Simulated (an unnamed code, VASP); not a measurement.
**Lu2AlCo2C in VASP and in the unnamed code**

```xyz
6
Lattice="-1.9505 3.0224 4.0322 1.9505 -3.0224 4.0322 1.9505 3.0224 -4.0322" Properties=species:S:1:pos:R:3 pbc="T T T"
Lu    1.9505    0.0000    1.5579
Lu    0.0000    3.0224    2.4743
Al    0.0000    0.0000    4.0322
Co    0.0000    1.7358    0.0000
Co    0.0000    4.3090    0.0000
C     0.0000    0.0000    0.0000
```

Alike in both runs: functional PBEsol; k mesh 10 × 10 × 10; occupations gaussian, width 0.05 eV; no spin polarisation.

The unnamed code relaxed the structure, and its values are those at the end. VASP's run is a single point on that final structure, the one shown.

|  | VASP | unnamed code |
| --- | --- | --- |
| version | VASP 6.6.1 | unnamed code |
| potentials or method | VASP PAW PBE potentials, release 64 (Lu, Al, Co, C) | scalar-relativistic, plane waves, PAW |
| plane-wave cutoff (eV) | 520 | 420 |
| valence electrons in the cell | 75 | 91 |

VASP gave:

* gap on the k mesh at the Fermi level (eV): none
* pressure (GPa): 0.4
* rms of the force components (eV/Å): 0.030

Task: What did the unnamed code give for the same quantities?

Result: gap on the k mesh at the Fermi level (eV): none; pressure (GPa): 0.0; rms of the force components (eV/Å): 0.001.

VASP's potentials were made for PBE, not for PBEsol. A gap of «none» marks a metal or a gap that the smearing closes. VASP's potentials hold 75 valence electrons a cell and the unnamed code's 91, so a difference there can come from the potentials and not from the codes.

Neither program's run includes spin-orbit coupling.

Time and hardware:

|  | VASP | unnamed code |
| --- | --- | --- |
| wall time | not given | 93 s |
| run on | 1 core | 8 threads |
| processor | Intel Xeon Platinum 8488C (Sapphire Rapids) | Arm Neoverse V1 |
| launch command | `mpirun -np 1 vasp_std > vasp.out` | `dft run input.yaml --threads 8 --pin off --max-ram 14336MiB --backend cpu --events-out ev --progress --plain --runs-dir out` |

Each run was timed once on a host shared with other jobs, which can slow it. The unnamed code's time covers its whole relaxation, of 8 steps. The unnamed code was a development build.
